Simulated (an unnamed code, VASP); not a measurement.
**Al3Ni2: VASP beside the unnamed code**

File INCAR:

```
SYSTEM = Al3Ni2
  ALGO = Normal
  EDIFF = 1E-6
  ENCUT = 520
  GGA = PS
  ISIF = 2
  ISMEAR = -1
  ISPIN = 2
  LASPH = .TRUE.
  LCHARG = .FALSE.
  LMAXMIX = 4
  LORBIT = 11
  LREAL = .FALSE.
  LWAVE = .FALSE.
  MAGMOM = 1 1 0 0 0
  NBANDS = 26
  NELM = 150
  PREC = Accurate
  SIGMA = 0.05
```

Contents of KPOINTS:

```
k-points
0
G
  8 8 6
  0 0 0
```

File POSCAR:

```
Al3Ni2
1.0
    3.9402134934      0.0000000000      0.0000000000
   -1.9701067467      3.4123249816      0.0000000000
    0.0000000000      0.0000000000      4.8148963190
Ni Al
2 3
Direct
    0.6666666667      0.3333333333      0.8534280000
    0.3333333333      0.6666666667      0.1465720000
    0.6666666667      0.3333333333      0.3519170000
    0.3333333333      0.6666666667      0.6480830000
    0.0000000000      0.0000000000      0.0000000000
```

The input input.yaml:

```yaml
crystal:
  lattice:
    - [3.9402134934, 0.0, 0.0]
    - [-1.9701067467, 3.4123249816, 0.0]
    - [0.0, 0.0, 4.814896319]
  atoms:
    - { symbol: Ni, position: [0.6666666667, 0.3333333333, 0.853428], spin: 1.0 }
    - { symbol: Ni, position: [0.3333333333, 0.6666666667, 0.146572], spin: 1.0 }
    - { symbol: Al, position: [0.6666666667, 0.3333333333, 0.351917] }
    - { symbol: Al, position: [0.3333333333, 0.6666666667, 0.648083] }
    - { symbol: Al, position: [0.0, 0.0, 0.0] }
hamiltonian:
  xc: pbesol
  pseudopotentials: { kind: paw }
magnetization:
  spin_polarized: true
kpoints:
  mp_grid: { grid: [8, 8, 6] }
scf:
  occupations: { method: fermi_dirac, width: 0.05 }
output:
  forces: true
  stress: true
  eigenvalues: true
  write_density: true
  write_potential: true
  elf: true
  volumetric_format: npy
```

Alike in both runs: task single point; functional PBEsol; k mesh 8 × 8 × 6; occupations fermi-dirac, width 0.05 eV; collinear spin.

```csv
,VASP,unnamed code
version,VASP 6.6.1,unnamed code
potentials or method,"VASP PAW PBE potentials, release 64 (Ni, Al)",unnamed-code PAW
plane-wave cutoff (eV),520,420
valence electrons in the cell,29,45
```

```csv
,VASP,unnamed code,unnamed code less VASP
gap on the k mesh at the Fermi level (eV),none,none,-
pressure (GPa),6.5,6.4,-0.15
rms of the force components (eV/Å),0.030,0.031,+0.0006
net moment per atom (μB),0.00,0.00,0.000
```

VASP's potentials were made for PBE, not for PBEsol. Atom by atom the forces differ by 0.005 eV/Å (rms over components). A gap of «none» marks a metal or a gap that the smearing closes. VASP's potentials hold 29 valence electrons a cell and the unnamed code's 45, so a difference there can come from the potentials and not from the codes.

Run times:

- unnamed code: 11 s of wall time on 1 thread of an Intel Xeon at 2.3 GHz, started by `dft run input.yaml --threads 1 --pin off --max-ram 3584MiB --backend cpu --events-out ev --progress --plain --runs-dir out`.

Each time is that of a single run on a host shared with other jobs, which can slow it. A time includes anything else that the run computed. The unnamed code was a development build.
